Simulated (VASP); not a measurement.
Set up this calculation in VASP 6.6.1, as the native input.

* Task: electric field gradients
* Functional: PBE
* Potentials or basis: VASP PAW PBE potentials, release 64 (Si)
* Cutoff: 520 eV
* k mesh: 13 × 13 × 13
* Occupations: fermi-dirac, width 0.05 eV
* Spin: no spin polarisation
* Dipole correction: no
* Further INCAR settings: ALGO = Normal; EDIFF = 1e-08; NBANDS = 11

The structure of Si lies in POSCAR:

```
Si
1.0
    0.0000000000      2.7575196016      2.7575196016
    2.7575196016      0.0000000000      2.7575196016
    2.7575196016      2.7575196016      0.0000000000
Si
2
Direct
    0.0000000000      0.0000000000      0.0000000000
    0.2500000000      0.2500000000      0.2500000000
```

These files were run (other wordings do the same):

INCAR

```
SYSTEM = Si
PREC = Accurate
ENCUT = 520
EDIFF = 1E-8
ISMEAR = -1
SIGMA = 0.05
LREAL = .False.
LASPH = .True.
NELM = 100
ALGO = Normal
ISIF = 2
LWAVE = .False.
LCHARG = .False.
GGA = PE
LEFG = .True.
NBANDS = 11
```

KPOINTS

```
Automatic mesh
0
Gamma
  13 13 13
  0 0 0
```

Potentials or basis: VASP PAW PBE potentials, release 64 (Si).

Run with:

```sh
$ cat potpaw_PBE.64/Si/POTCAR > POTCAR
$ mpirun -np 1 vasp_std > vasp.out
```

Results of the run:

```json
{
  "Pressure": "-2.1 GPa",
  "Band gap on the k mesh": "0.68 eV (least direct gap 2.54 eV)",
  "Largest electric field gradient by atom": "zero within the noise of the run"
}
```

Caveat: an odd mesh through Γ misses points on the zone boundary, where band edges can lie.

Run time: 24 s on 1 thread of Intel(R) Xeon(R) Platinum 8488C (Sapphire Rapids), with other jobs on the host, peak memory 0.17 GiB.
